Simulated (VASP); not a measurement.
Set up this calculation in VASP 6.6.1, as the native input.

```yaml
Task: single point
Functional: r2SCAN
Potentials_or_basis: VASP PAW PBE potentials, release 64 (Ac, C)
Cutoff: 520 eV
k_mesh: 10 × 10 × 10
Occupations: gaussian, width 0.05 eV
Spin: no spin polarisation
Dipole_correction: no
Further_INCAR_settings: ALGO = Normal; EDIFF = 1e-06; NBANDS = 14
```

The structure of AcC lies in POSCAR:

```
AcC
1.0
    3.4178994813      0.0000000000      0.0000000000
    0.0000000000      3.4178994813      0.0000000000
    0.0000000000      0.0000000000      3.4178994813
Ac C
1 1
Direct
    0.0000000000      0.0000000000      0.0000000000
    0.5000000000      0.5000000000      0.5000000000
```

These files were run (other wordings do the same):

INCAR

```
PREC = Accurate
ENCUT = 520
EDIFF = 1E-6
ISMEAR = 0
SIGMA = 0.05
LREAL = False
LASPH = True
NELM = 80
ALGO = Normal
ISIF = 2
LWAVE = False
LCHARG = False
METAGGA = R2SCAN
LMIXTAU = True
NBANDS = 14
```

KPOINTS

```
regular mesh
0
Gamma
  10 10 10
```

Potentials or basis: VASP PAW PBE potentials, release 64 (Ac, C).

Launch:

```sh
$ cat potpaw_PBE.64/Ac/POTCAR potpaw_PBE.64/C/POTCAR > POTCAR
$ mpirun -np 1 vasp_std > vasp.out
```

Results of the run:

- Pressure: 0.5 GPa
- Band gap on the k mesh: zero (an odd number of electrons rules out a gap without spin polarisation)

Caveat: the PAW data sets were made with another functional, which shifts forces and pressure a little; spin-orbit coupling is left out, which moves the levels of the heavy elements; an odd number of electrons without spin polarisation forces a metal; a magnetic or distorted state may lie lower.

Run time: 80 s on 1 thread of Intel(R) Xeon(R) 6975P-C (Granite Rapids) (shared host), peak memory 0.2 GiB.
